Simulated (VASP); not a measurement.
# Cu (Fm-3m) in VASP: single point with PBEsol

Aim: the single point of Cu with PBEsol.

Program: VASP 6.6.1. These are calculated values, not measurements. Logs are shortened: lines on timing, memory, paths and dates and some standing lists are left out, and cuts for length are marked.

## Step 1: The cell of the first run

It takes space group Fm-3m (No. 225, cubic). Conventional cell: a = 3.563 Å, b = 3.563 Å, c = 3.563 Å, α = 90.00°, β = 90.00°, γ = 90.00°. Within 3.3 Å of Cu (site symmetry m-3m) lie 12 Cu at 2.52 Å.

## Step 2: Single point, PBEsol

Input file INCAR:

```
ALGO     = Normal         # electronic algorithm
EDIFF    = 1E-6           # SCF threshold, eV
ENCUT    = 600            # plane-wave cutoff, eV
GGA      = PS             # functional
GGA_COMPAT= False        
ISIF     = 2              # what is computed and relaxed
ISMEAR   = 0              # smearing method
LASPH    = True           # aspherical terms in the spheres
LCHARG   = False          # write CHGCAR
LREAL    = False          # projectors in reciprocal space
LWAVE    = False          # write WAVECAR
NBANDS   = 12             # bands
NELM     = 120            # most SCF steps
PREC     = Accurate       # precision mode
SIGMA    = 0.1            # smearing width, eV
```

Input file KPOINTS:

```
k-points
0
Gamma
  20 20 20
```

Input file POSCAR:

```
Cu
1.0
    0.0000000000      1.7813049138      1.7813049138
    1.7813049138      0.0000000000      1.7813049138
    1.7813049138      1.7813049138      0.0000000000
Cu
1
Direct
    0.0000000000      0.0000000000      0.0000000000
```

Potentials or basis: VASP PAW PBE potentials, release 64 (Cu).

The run is started by

```bash
$ cat potpaw_PBE.64/Cu/POTCAR > POTCAR
$ mpirun -np 1 vasp_std > vasp.out
```

OUTCAR:

```text
EDIFF = 1E-6
   ENCUT = 600
   GGA = PS
   ISIF = 2
   ISMEAR = 0
   LASPH = True
   LREAL = False
   NELM = 120
   PREC = Accurate

 ion  position               nearest neighbor table
   1  0.000  0.000  0.000-

  LATTYP: Found a face centered cubic cell.
 ALAT       =     3.5626098276

  Lattice vectors:

 A1 = (   0.0000000000,   1.7813049138,   1.7813049138)
 A2 = (   1.7813049138,   0.0000000000,   1.7813049138)
 A3 = (   1.7813049138,   1.7813049138,   0.0000000000)

Analysis of symmetry for initial positions (statically):
=====================================================================
 Subroutine PRICEL returns:
 Original cell was already a primitive cell.

 Routine SETGRP: Setting up the symmetry group for a
 face centered cubic supercell.

 Subroutine GETGRP returns: Found 48 space group operations
 (whereof 48 operations were pure point group operations)
 out of a pool of 48 trial point group operations.

The static configuration has the point symmetry O_h .

Analysis of symmetry for dynamics (positions and initial velocities):
=====================================================================
 Subroutine PRICEL returns:
 Original cell was already a primitive cell.

 Routine SETGRP: Setting up the symmetry group for a
 face centered cubic supercell.

 Subroutine GETGRP returns: Found 48 space group operations
 (whereof 48 operations were pure point group operations)
 out of a pool of 48 trial point group operations.

The dynamic configuration has the point symmetry O_h .

 Subroutine INISYM returns: Found 48 space group operations
 (whereof 48 operations are pure point group operations),
 and found     1 'primitive' translations

----------------------------------------------------------------------------------------

                                     Primitive cell

  volume of cell :      11.3043

  direct lattice vectors                    reciprocal lattice vectors
     0.000000000  1.781304914  1.781304914    -0.280693101  0.280693101  0.280693101
     1.781304914  0.000000000  1.781304914     0.280693101 -0.280693101  0.280693101
     1.781304914  1.781304914  0.000000000     0.280693101  0.280693101 -0.280693101

  length of vectors
     2.519145568  2.519145568  2.519145568     0.486174712  0.486174712  0.486174712

  position of ions in fractional coordinates (direct lattice)
     0.000000000  0.000000000  0.000000000

  ion indices of the primitive-cell ions
   primitive index   ion index
                 1           1

----------------------------------------------------------------------------------------

 KPOINTS: k-points

Automatic generation of k-mesh.
 Grid dimensions read from file:
 generate k-points for:   20   20   20

 Generating k-lattice:

  Cartesian coordinates                     Fractional coordinates (reciprocal lattice)
    -0.014034655  0.014034655  0.014034655     0.050000000  0.000000000  0.000000000
     0.014034655 -0.014034655  0.014034655     0.000000000  0.050000000  0.000000000
     0.014034655  0.014034655 -0.014034655     0.000000000  0.000000000  0.050000000

  Length of vectors
     0.024308736  0.024308736  0.024308736

  Shift w.r.t. Gamma in fractional coordinates (k-lattice)
     0.000000000  0.000000000  0.000000000

 Subroutine IBZKPT returns following result:
 ===========================================

 Found    256 irreducible k-points:

 Following reciprocal coordinates:
            Coordinates               Weight
  0.000000  0.000000  0.000000      1.000000
  0.050000  0.000000  0.000000      8.000000
  0.100000  0.000000  0.000000      8.000000
  0.150000  0.000000  0.000000      8.000000
  0.200000  0.000000  0.000000      8.000000
  0.250000  0.000000  0.000000      8.000000
[... 16 lines left out ...]
 -0.400000  0.050000  0.000000     24.000000
 -0.350000  0.050000  0.000000     24.000000
 [... further k-points ...]
   k-points           NKPTS =    256   k-points in BZ     NKDIM =    256   number of bands    NBANDS=     12
   number of dos      NEDOS =    301   number of ions     NIONS =      1
   total plane-waves  NPLWV =   8000
   dimension x,y,z NGX =    20 NGY =   20 NGZ =   20
   dimension x,y,z NGXF=    40 NGYF=   40 NGZF=   40
   ions per type =               1
   NGX,Y,Z   is equivalent  to a cutoff of  13.20, 13.20, 13.20 a.u.
   NGXF,Y,Z  is equivalent  to a cutoff of  26.40, 26.40, 26.40 a.u.
 SYSTEM =  unknown system
   PREC   = accura    normal or accurate (medium, high low for compatibility)
   ISTART =      0    job   : 0-new  1-cont  2-samecut
   ICHARG =      2    charge: 1-file 2-atom 10-const
   ISPIN  =      1    spin polarized calculation?
   LNONCOLLINEAR =      F non collinear calculations
   LSORBIT =      F    spin-orbit coupling
   LASPH  =      T    aspherical Exc in radial PAW
   ENCUT  =  600.0 eV  44.10 Ry    6.64 a.u.   5.03  5.03  5.03*2*pi/ulx,y,z
   NELM   =    120;   NELMIN=  2; NELMDL= -5     # of ELM steps
   EDIFF  = 0.1E-05   stopping-criterion for ELM
   LREAL  =      F    real-space projection
   EDIFFG = 0.1E-04   stopping-criterion for IOM
   NSW    =      0    number of steps for IOM
   IBRION =     -1    ionic relax: 0-MD 1-quasi-New 2-CG
   NFREE  =      0    steps in history (QN), initial steepest desc. (CG)
   ISIF   =      2    stress and relaxation
   ISYM   =      2    0-nonsym 1-usesym 2-fastsym
   POTIM  = 0.5000    time-step for ionic-motion
   TEBEG  =    0.0;   TEEND  =   0.0 temperature during run
   PSTRESS=    0.0 pullay stress
   NELECT =      11.0000    total number of electrons
   NUPDOWN=      -1.0000    fix difference up-down
   EMIN   =  10.00;   EMAX   =-10.00  energy-range for DOS
   EFERMI =   0.00;   METHOD = LEGACY
   ISMEAR =     0;   SIGMA  =   0.10  broadening in eV -4-tet -1-fermi 0-gaus
   EFERMI_NEDOS =   21; number of points for ismear=-14 and -15
   IALGO  =     38    algorithm
   IMIX   =      4    mixing-type and parameters
     AMIX     =   0.40;   BMIX     =  1.00
     AMIX_MAG =   1.60;   BMIX_MAG =  1.00
  volume/ion in A,a.u.               =      11.30        76.29
  Fermi-wavevector in a.u.,A,eV,Ry     =   1.622274  3.065653 35.807431  2.631772
  Thomas-Fermi vector in A             =   2.715914
   LORBIT       =      0    0 simple, 1 ext, 2 COOP (PROOUT), +10 PAW based schemes
   GGA     = PS    functional components
   LHFCALC =     F    Hartree Fock is set to
   AEXX    =    0.0000 exact exchange contribution
   IVDW    =     0    specifies the selected vdW correction
   LEPSILON=     F    determine dielectric tensor
   LRPA    =     F    only Hartree local field effects (RPA)
 non-spin polarized calculation
 Gauss-broadening in eV      SIGMA  =   0.10
  energy-cutoff  :      600.00
  volume of cell :       11.30
 maximum number of plane-waves:       388
   NGX =  9   NGY =  9   NGZ =  9

 number of electron      11.0000013 magnetization

 Free energy of the ion-electron system (eV)
  ---------------------------------------------------
  ext. energy  EPLUGINS =         0.00000000
  ---------------------------------------------------
  free energy    TOTEN  =        -4.30998222 eV

  energy without entropy =       -4.30869318  energy(sigma->0) =       -4.30933770

 E-fermi :   7.9191     XC(G=0): -13.1654

 val. band max:        7.8655095410   @ k =   0.4500   0.3000   0.0000
 cond. band min:       7.9240335577   @ k =   0.5000   0.2500   0.1000
 fundamental gap:      0.0585240167
 Fermi energy:         7.9191124142

 k-point     1 :       0.0000    0.0000    0.0000
  band No.  band energies     occupation
      1      -1.7748      2.00000
      2       4.7905      2.00000
      3       4.7905      2.00000
      4       4.7905      2.00000
      5       5.6811      2.00000
      6       5.6811      2.00000
      7      30.8861      0.00000
      8      33.8435      0.00000
      9      33.8435      0.00000
     10      33.8435      0.00000
     11      36.3632      0.00000
     12      36.3632      0.00000

 k-point     2 :       0.0500    0.0000    0.0000
  band No.  band energies     occupation
      1      -1.6806      2.00000
      2       4.7693      2.00000
      3       4.8092      2.00000
      4       4.8092      2.00000
      5       5.6735      2.00000
      6       5.6735      2.00000
      7      30.4311      0.00000
      8      32.5427      0.00000
      9      33.5334      0.00000
     10      33.5334      0.00000
     11      36.8024      0.00000
     12      36.8024      0.00000

 k-point     3 :       0.1000    0.0000    0.0000
  band No.  band energies     occupation
      1      -1.4009      2.00000
      2       4.7106      2.00000
      3       4.8593      2.00000
      4       4.8593      2.00000
      5       5.6563      2.00000
      6       5.6563      2.00000
      7      28.4858      0.00000
      8      31.7584      0.00000
      9      32.9338      0.00000
     10      32.9338      0.00000
     11      37.7518      0.00000
     12      37.7519      0.00000

 k-point     4 :       0.1500    0.0000    0.0000
  band No.  band energies     occupation
      1      -0.9442      2.00000
      2       4.6286      2.00000
      3       4.9213      2.00000
      4       4.9213      2.00000
      5       5.6478      2.00000
      6       5.6478      2.00000
      7      25.8976      0.00000
      8      31.4874      0.00000
      9      32.3354      0.00000
     10      32.3354      0.00000
     11      38.2011      0.00000
     12      38.6378      0.00000

 k-point     5 :       0.2000    0.0000    0.0000
  band No.  band energies     occupation
      1      -0.3287      2.00000
      2       4.5487      2.00000
      3       4.9628      2.00000
      4       4.9628      2.00000
      5       5.6780      2.00000
      6       5.6780      2.00000
      7      23.2762      0.00000
      8      31.1955      0.00000
      9      31.8186      0.00000
     10      31.8186      0.00000
     11      38.2114      0.00000
     12      38.2935      0.00000
[... 228 lines left out ...]
      1       2.6555      2.00000
      2       4.7226      2.00000
      3       4.7897      2.00000
      4       5.8797      2.00000
      5       6.2899      2.00000
      6       7.2119      2.00000
      7      12.0187      0.00000
      8      28.6645      0.00000
      9      29.8629      0.00000
     10      30.0441      0.00000
     11      34.5135      0.00000
     12      34.7077      0.00000

 k-point    22 :      -0.4500    0.0500    0.0000
  band No.  band energies     occupation
      1       2.6383      2.00000
      2       4.7312      2.00000
      3       4.7902      2.00000
      4       5.8557      2.00000
      5       6.2502      2.00000
      6       7.0985      2.00000
      7      12.2520      0.00000
      8      28.4208      0.00000
      9      30.0041      0.00000
     10      30.3753      0.00000
     11      34.1250      0.00000
     12      34.9710      0.00000

 k-point    23 :      -0.4000    0.0500    0.0000
  band No.  band energies     occupation
      1       2.4948      2.00000
      2       4.7657      2.00000
      3       4.8161      2.00000
      4       5.5155      2.00000
      5       6.1543      2.00000
      6       6.6139      2.00000
      7      13.5932      0.00000
      8      28.2568      0.00000
      9      30.2081      0.00000
     10      31.0437      0.00000
     11      33.9376      0.00000
     12      35.3600      0.00000

 k-point    24 :      -0.3500    0.0500    0.0000
  band No.  band energies     occupation
      1       2.1381      2.00000
      2       4.8200      2.00000
      3       4.8634      2.00000
      4       4.9682      2.00000
      5       6.0156      2.00000
      6       6.3109      2.00000
      7      15.4713      0.00000
      8      28.2140      0.00000
      9      30.5974      0.00000
     10      31.7957      0.00000
     11      34.0111      0.00000
     12      35.8262      0.00000

 [... further k-points ...]
[... 5 lines left out ...]
  --------------------------------------------------------------------------------------
  -------------------------------------------------------------------------------------
  Total        0.0666685      0.0666685      0.0666685      0.0000000     -0.0000000      0.0000000
  in kB        9.4490077      9.4490077      9.4490077      0.0000000     -0.0000000      0.0000000
  external PRESSURE =       9.4490077 kB  Pullay stress =       0.0000000 kB

 VOLUME and BASIS-vectors are now :
 -----------------------------------------------------------------------------
  energy-cutoff  :      600.00
  volume of cell :       11.30
      direct lattice vectors                 reciprocal lattice vectors
     0.000000000  1.781304914  1.781304914    -0.280693101  0.280693101  0.280693101
     1.781304914  0.000000000  1.781304914     0.280693101 -0.280693101  0.280693101
     1.781304914  1.781304914  0.000000000     0.280693101  0.280693101 -0.280693101

 POSITION                                       TOTAL-FORCE (eV/Angst)
 -----------------------------------------------------------------------------------
      0.00000      0.00000      0.00000        -0.000000      0.000000     -0.000000
 -----------------------------------------------------------------------------------
    total drift:                                0.000000      0.000000      0.000000

  FREE ENERGIE OF THE ION-ELECTRON SYSTEM (eV)
  ---------------------------------------------------
  free  energy   TOTEN  =        -4.3099822233 eV

  energy  without entropy=       -4.3086931799  energy(sigma->0) =       -4.30933770
```

Run time: 27 s. Hardware: 1 thread of Intel Xeon 8481C, shared host; peak memory 0.16 GiB.

Results:

```
Free energy            : -4.3100 eV
Pressure               : 0.9 GPa
Band gap on the k mesh : zero (an odd number of electrons rules out a gap without spin polarisation)
```

Caveat: the PAW data sets were made with another functional, which shifts forces and pressure a little.

The gap in the log of VASP goes by the Fermi energy; the results here count the filled bands.